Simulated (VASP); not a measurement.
# BN (F-43m) in VASP: further runs, part 2 of 2

VASP 6.6.1. Earlier steps stand in the parts before.

## Step 4: Single point, PBE (5.60 Å³/atom)

This run uses another cell than the first one, of 5.60 Å³/atom.

Contents of INCAR:

```
PREC = Accurate
ENCUT = 600
EDIFF = 1E-6
ISMEAR = 0
SIGMA = 0.02
LREAL = False
LASPH = True
NELM = 120
ALGO = Normal
ISIF = 2
LWAVE = False
LCHARG = False
GGA = PE
NBANDS = 11
GGA_COMPAT = False
```

Contents of KPOINTS:

```
regular mesh
0
Gamma
  12 12 12
```

Contents of POSCAR:

```
BN
1.0
    0.0000000000      1.7753299934      1.7753299934
    1.7753299934      0.0000000000      1.7753299934
    1.7753299934      1.7753299934      0.0000000000
B N
1 1
Direct
    0.0000000000      0.0000000000      0.0000000000
    0.2500000000      0.2500000000      0.2500000000
```

Potentials or basis: VASP PAW PBE potentials, release 64 (B, N).

On the command line:

```
$ cat potpaw_PBE.64/B/POTCAR potpaw_PBE.64/N/POTCAR > POTCAR
$ mpirun -np 1 vasp_std > vasp.out
```

OUTCAR:

```text
PREC = Accurate
   ENCUT = 600
   EDIFF = 1E-6
   ISMEAR = 0
   LREAL = False
   LASPH = True
   NELM = 120
   ISIF = 2
   GGA = PE

 ion  position               nearest neighbor table
   1  0.000  0.000  0.000-   2 1.54   2 1.54   2 1.54   2 1.54
   2  0.250  0.250  0.250-   1 1.54   1 1.54   1 1.54   1 1.54

  LATTYP: Found a face centered cubic cell.
 ALAT       =     3.5506599868

  Lattice vectors:

 A1 = (   0.0000000000,   1.7753299934,   1.7753299934)
 A2 = (   1.7753299934,   0.0000000000,   1.7753299934)
 A3 = (   1.7753299934,   1.7753299934,   0.0000000000)

Analysis of symmetry for initial positions (statically):
=====================================================================
 Subroutine PRICEL returns:
 Original cell was already a primitive cell.

 Routine SETGRP: Setting up the symmetry group for a
 face centered cubic supercell.

 Subroutine GETGRP returns: Found 24 space group operations
 (whereof 24 operations were pure point group operations)
 out of a pool of 48 trial point group operations.

The static configuration has the point symmetry T_d .

Analysis of symmetry for dynamics (positions and initial velocities):
=====================================================================
 Subroutine PRICEL returns:
 Original cell was already a primitive cell.

 Routine SETGRP: Setting up the symmetry group for a
 face centered cubic supercell.

 Subroutine GETGRP returns: Found 24 space group operations
 (whereof 24 operations were pure point group operations)
 out of a pool of 48 trial point group operations.

The dynamic configuration has the point symmetry T_d .

 Subroutine INISYM returns: Found 24 space group operations
 (whereof 24 operations are pure point group operations),
 and found     1 'primitive' translations

----------------------------------------------------------------------------------------
[... 118 lines left out ...]
   GGA     = PE    functional components
   LHFCALC =     F    Hartree Fock is set to
   AEXX    =    0.0000 exact exchange contribution
   IVDW    =     0    specifies the selected vdW correction
   LEPSILON=     F    determine dielectric tensor
   LRPA    =     F    only Hartree local field effects (RPA)
 non-spin polarized calculation
 Gauss-broadening in eV      SIGMA  =   0.02
  energy-cutoff  :      600.00
  volume of cell :       11.19
 maximum number of plane-waves:       388
   NGX =  9   NGY =  9   NGZ =  9

 number of electron       7.9999998 magnetization

 Free energy of the ion-electron system (eV)
  ---------------------------------------------------
  ext. energy  EPLUGINS =         0.00000000
  ---------------------------------------------------
  free energy    TOTEN  =       -17.39731316 eV

  energy without entropy =      -17.39731316  energy(sigma->0) =      -17.39731316

 E-fermi :   8.1788     XC(G=0): -13.0903

 val. band max:        8.0813383644   @ k =   0.0000   0.0000   0.0000
 cond. band min:      12.5952554773   @ k =   0.5000   0.5000   0.0000
 fundamental gap:      4.5139171129
 Fermi energy:         8.1787666567

 k-point     1 :       0.0000    0.0000    0.0000
  band No.  band energies     occupation
      1     -12.7757      2.00000
      2       8.0813      2.00000
      3       8.0813      2.00000
      4       8.0813      2.00000
      5      17.1581      0.00000
      6      17.1581      0.00000
      7      17.1581      0.00000
      8      19.3218      0.00000
      9      33.8613      0.00000
     10      36.5148      0.00000
     11      36.5148      0.00000
[... 309 lines left out ...]
 k-point    24 :      -0.4167    0.1667    0.0000
  band No.  band energies     occupation
      1      -7.9168      2.00000
      2      -2.3901      2.00000
      3       3.7736      2.00000
      4       5.3708      2.00000
      5      17.6612      0.00000
      6      20.7318      0.00000
      7      20.9752      0.00000
      8      24.4839      0.00000
      9      29.8187      0.00000
     10      34.1099      0.00000
     11      35.8684      0.00000

 [... further k-points ...]

------------------------ aborting loop because EDIFF is reached ----------------------------------------

  FORCE on cell =-STRESS in cart. coord.  units (eV):
  Direction    XX          YY          ZZ          XY          YZ          ZX
  --------------------------------------------------------------------------------------
  -------------------------------------------------------------------------------------
  Total        1.8101401      1.8101401      1.8101401      0.0000000      0.0000000      0.0000000
  in kB      259.1525679    259.1525679    259.1525679      0.0000000      0.0000000      0.0000000
  external PRESSURE =     259.1525679 kB  Pullay stress =       0.0000000 kB

 VOLUME and BASIS-vectors are now :
 -----------------------------------------------------------------------------
  energy-cutoff  :      600.00
  volume of cell :       11.19
      direct lattice vectors                 reciprocal lattice vectors
     0.000000000  1.775329993  1.775329993    -0.281637781  0.281637781  0.281637781
     1.775329993  0.000000000  1.775329993     0.281637781 -0.281637781  0.281637781
     1.775329993  1.775329993  0.000000000     0.281637781  0.281637781 -0.281637781

 POSITION                                       TOTAL-FORCE (eV/Angst)
 -----------------------------------------------------------------------------------
      0.00000      0.00000      0.00000        -0.000000     -0.000000     -0.000000
      0.88766      0.88766      0.88766         0.000000      0.000000      0.000000
 -----------------------------------------------------------------------------------
    total drift:                                0.000000      0.000000      0.000000

  FREE ENERGIE OF THE ION-ELECTRON SYSTEM (eV)
  ---------------------------------------------------
  free  energy   TOTEN  =       -17.3973131597 eV

  energy  without entropy=      -17.3973131597  energy(sigma->0) =      -17.39731316
```

OSZICAR:

```text
N       E                     dE             d eps       ncg     rms          rms(c)
DAV:   1     0.168485586147E+02    0.16849E+02   -0.55108E+03  1640   0.813E+02
DAV:   2    -0.177933404184E+02   -0.34642E+02   -0.33407E+02  1887   0.197E+02
DAV:   3    -0.184509834014E+02   -0.65764E+00   -0.65622E+00  1911   0.223E+01
DAV:   4    -0.184518279380E+02   -0.84454E-03   -0.84452E-03  1707   0.883E-01
DAV:   5    -0.184518286417E+02   -0.70372E-06   -0.70373E-06  1857   0.263E-02    0.700E+00
DAV:   6    -0.175031244412E+02    0.94870E+00   -0.28640E+00  1714   0.106E+01    0.344E+00
DAV:   7    -0.174128028551E+02    0.90322E-01   -0.13134E-01  1834   0.297E+00    0.198E+00
DAV:   8    -0.173970016799E+02    0.15801E-01   -0.38129E-02  1787   0.145E+00    0.223E-01
DAV:   9    -0.173972266380E+02   -0.22496E-03   -0.87243E-04  1695   0.268E-01    0.891E-02
DAV:  10    -0.173973085233E+02   -0.81885E-04   -0.11611E-04  1732   0.972E-02    0.160E-02
DAV:  11    -0.173973131146E+02   -0.45914E-05   -0.75626E-06  1834   0.234E-02    0.105E-02
DAV:  12    -0.173973131597E+02   -0.45119E-07   -0.12630E-06   975   0.848E-03
   1 F= -.17397313E+02 E0= -.17397313E+02  d E =-.967901E-15
```

stdout:

```text
POSCAR found type information on POSCAR B N
 POSCAR found :  2 types and       2 ions
 scaLAPACK will be used
 LDA part: xc-table for (Slater+PW92), standard interpolation
 POSCAR, INCAR and KPOINTS ok, starting setup
 FFT: planning ... GRIDC
 FFT: planning ... GRID_SOFT
 FFT: planning ... GRID
 WAVECAR not read
 entering main loop
```

Run time: 7.8 s. Hardware: 1 thread of Intel Xeon 8481C, shared host; peak memory 0.13 GiB.

What came out:

```
Free energy            : -17.3973 eV
Pressure               : 25.9 GPa
Band gap on the k mesh : 4.51 eV (least direct gap 9.08 eV)
```

Levels at points of the mesh, in eV from the valence-band top:
```
           k point  band 1  band 2  band 3  band 4  band 5  band 6  band 7  band 8
(0.00, 0.00, 0.00)  -20.86    0.00    0.00    0.00    9.08    9.08    9.08   11.24
(0.50, 0.00, 0.00)  -16.38  -11.20   -2.04   -2.04   10.86   11.00   11.00   15.81
(0.50, 0.50, 0.00)  -14.94   -9.28   -5.18   -5.18    4.51    9.53   18.76   18.76
```

Caveat: the cell stands under pressure. A k mesh can miss the band edges.

## Step 5: Single point, PBE (6.49 Å³/atom)

This run uses another cell than the first one, of 6.49 Å³/atom.

Contents of INCAR:

```
SYSTEM = BN
PREC = Accurate
ENCUT = 600
EDIFF = 1E-6
ISMEAR = 0
SIGMA = 0.02
LREAL = .FALSE.
LASPH = .TRUE.
NELM = 120
ALGO = Normal
ISIF = 2
LWAVE = .FALSE.
LCHARG = .FALSE.
GGA = PE
NBANDS = 11
GGA_COMPAT = .FALSE.
```

Contents of KPOINTS:

```
regular mesh
0
G
  12 12 12
  0 0 0
```

Contents of POSCAR:

```
BN
1.0
    0.0000000000      1.8651423006      1.8651423006
    1.8651423006      0.0000000000      1.8651423006
    1.8651423006      1.8651423006      0.0000000000
B N
1 1
Direct
    0.0000000000      0.0000000000      0.0000000000
    0.2500000000      0.2500000000      0.2500000000
```

On the command line:

```
$ cat potpaw_PBE.64/B/POTCAR potpaw_PBE.64/N/POTCAR > POTCAR
$ mpirun -np 1 vasp_std > vasp.out
```

Run time: 11 s. Hardware: 1 thread of Intel Xeon (Emerald Rapids), shared host; peak memory 0.13 GiB.

The run converged. Its results:

```
Free energy            : -17.3591 eV
Pressure               : -27.5 GPa
Band gap on the k mesh : 4.35 eV (least direct gap 8.37 eV)
```

Levels at points of the mesh, in eV from the valence-band top:
```csv
k point,band 2,band 3,band 4,band 5,band 6,band 7
"(0.00, 0.00, 0.00)",0.00,0.00,0.00,8.37,8.37,8.37
"(0.50, 0.00, 0.00)",-9.86,-1.77,-1.77,8.95,10.18,10.18
"(0.50, 0.50, 0.00)",-8.33,-4.46,-4.46,4.35,8.69,16.52
```

Caveat: the cell stands under tension.

## Step 6: Single point, PBE (5.42 Å³/atom)

This run uses another cell than the first one, of 5.42 Å³/atom.

Contents of INCAR:

```
PREC = Accurate ; ENCUT = 600
EDIFF = 1E-6 ; ISMEAR = 0
SIGMA = 0.02 ; LREAL = F
LASPH = T ; NELM = 120
ALGO = Normal ; ISIF = 2
LWAVE = F ; LCHARG = T
GGA = PE ; LELF = T
LVHAR = T ; NBANDS = 11
GGA_COMPAT = F
```

Contents of KPOINTS:

```
regular mesh
0
Gamma
  12 12 12
```

Contents of POSCAR:

```
BN
1.0
    0.0000000000      1.7562389440      1.7562389440
    1.7562389440      0.0000000000      1.7562389440
    1.7562389440      1.7562389440      0.0000000000
B N
1 1
Direct
    0.0000000000      0.0000000000      0.0000000000
    0.2500000000      0.2500000000      0.2500000000
```

Potentials or basis: VASP PAW PBE potentials, release 64 (B, N).

On the command line:

```
$ cat potpaw_PBE.64/B/POTCAR potpaw_PBE.64/N/POTCAR > POTCAR
$ mpirun -np 1 vasp_std > vasp.out
```

It took 8.8 s on 1 thread of Intel Xeon (Emerald Rapids), shared host; peak memory 0.12 GiB.

The run converged. Its results:

- Free energy: -17.3209 eV
- Pressure: 41.9 GPa
- Band gap on the k mesh: 4.55 eV (least direct gap 9.23 eV)

Levels at points of the mesh, in eV from the valence-band top:
| k point | band 1 | band 2 | band 3 | band 4 | band 5 | band 6 | band 7 | band 8 |
| --- | --- | --- | --- | --- | --- | --- | --- | --- |
| (0.00, 0.00, 0.00) | -21.25 | 0.00 | 0.00 | 0.00 | 9.23 | 9.23 | 9.23 | 11.79 |
| (0.50, 0.00, 0.00) | -16.61 | -11.51 | -2.11 | -2.11 | 11.18 | 11.18 | 11.30 | 16.14 |
| (0.50, 0.50, 0.00) | -15.12 | -9.50 | -5.35 | -5.35 | 4.55 | 9.71 | 19.28 | 19.28 |

Caveat: the cell stands under pressure. Expect the measured gap to be larger: semilocal functionals such as PBE lack the derivative discontinuity.

## Step 7: Summary

| cell | smearing | gap on the mesh (eV) | pressure (GPa) |
| --- | --- | --- | --- |
| a = 2.588 Å, angles 60.0°, 2 atoms | gaussian 0.02 eV | 4.42 | -10.5 |
| a = 2.546 Å, angles 60.0°, 2 atoms | gaussian 0.01 eV | 4.47 | 7.8 |
| a = 2.511 Å, angles 60.0°, 2 atoms | gaussian 0.02 eV | 4.51 | 25.9 |
| a = 2.638 Å, angles 60.0°, 2 atoms | gaussian 0.02 eV | 4.35 | -27.5 |
| a = 2.484 Å, angles 60.0°, 2 atoms | gaussian 0.02 eV | 4.55 | 41.9 |

Alike in all rows: task single point; level PBE; potentials or basis VASP PAW PBE potentials, release 64 (B, N); no spin polarisation; k mesh 12 × 12 × 12; cutoff (eV) 600.

Caveats: the cell stands under pressure (at least some runs); the cell stands under tension (at least some runs).

Total energies depend on the potentials used, so only differences within one code and one set of settings carry meaning.
